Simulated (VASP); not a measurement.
Set up this calculation in VASP 6.6.1, as the native input.

```
Task                   : relaxation of cell and atoms
Functional             : PBEsol
Potentials or basis    : VASP PAW PBE potentials, release 64 (Mn_pv)
Cutoff                 : 600 eV
k mesh                 : 20 × 20 × 20
Occupations            : gaussian, width 0.1 eV
Spin                   : no spin polarisation
Dipole correction      : no
Further INCAR settings : ALGO = Normal; EDIFF = 1e-06; IBRION = 2; EDIFFG = -0.01; NSW = 80; ISIF = 3
```

The structure of Mn lies in POSCAR:

```
Mn
1.0
    0.0000000000      1.7287716761      1.7287716761
    1.7287716761      0.0000000000      1.7287716761
    1.7287716761      1.7287716761      0.0000000000
Mn
1
Direct
    0.0000000000      0.0000000000      0.0000000000
```

The input as run:

INCAR

```
ALGO     = Normal         # electronic algorithm
EDIFF    = 1E-6           # SCF threshold, eV
EDIFFG   = -0.01          # ionic threshold
ENCUT    = 600            # plane-wave cutoff, eV
GGA      = PS             # functional
IBRION   = 2              # ionic algorithm
ISIF     = 3              # what is computed and relaxed
ISMEAR   = 0              # smearing method
LASPH    = True           # aspherical terms in the spheres
LCHARG   = False          # write CHGCAR
LREAL    = False          # projectors in reciprocal space
LWAVE    = False          # write WAVECAR
NELM     = 100            # most SCF steps
NSW      = 80             # ionic steps
PREC     = Accurate       # precision mode
SIGMA    = 0.1            # smearing width, eV
```

KPOINTS

```
k-points
0
Gamma
  20 20 20
```

Potentials or basis: VASP PAW PBE potentials, release 64 (Mn_pv).

Command:

```bash
$ cat potpaw_PBE.64/Mn_pv/POTCAR > POTCAR
$ mpirun -np 1 vasp_std > vasp.out
```

It gave:

```
Relaxed volume                         : 10.35 Å³/atom
Relaxed cell                           : a = 2.446 Å, b = 2.446 Å, c = 2.446 Å, α = 60.00°, β = 60.00°, γ = 60.00°
Space group after relaxing (to 0.05 Å) : Fm-3m (No. 225)
Energy gained by relaxing              : 0.0 meV/atom
Ionic steps                            : 3
Pressure after relaxing                : 0.1 GPa
```

Caveat: the PAW data sets were made with another functional, which shifts forces and pressure a little; the run has no spin polarisation.

It took 40 s on 1 thread of Intel(R) Xeon(R) Platinum 8488C (Sapphire Rapids), on a shared host, peak memory 0.15 GiB.
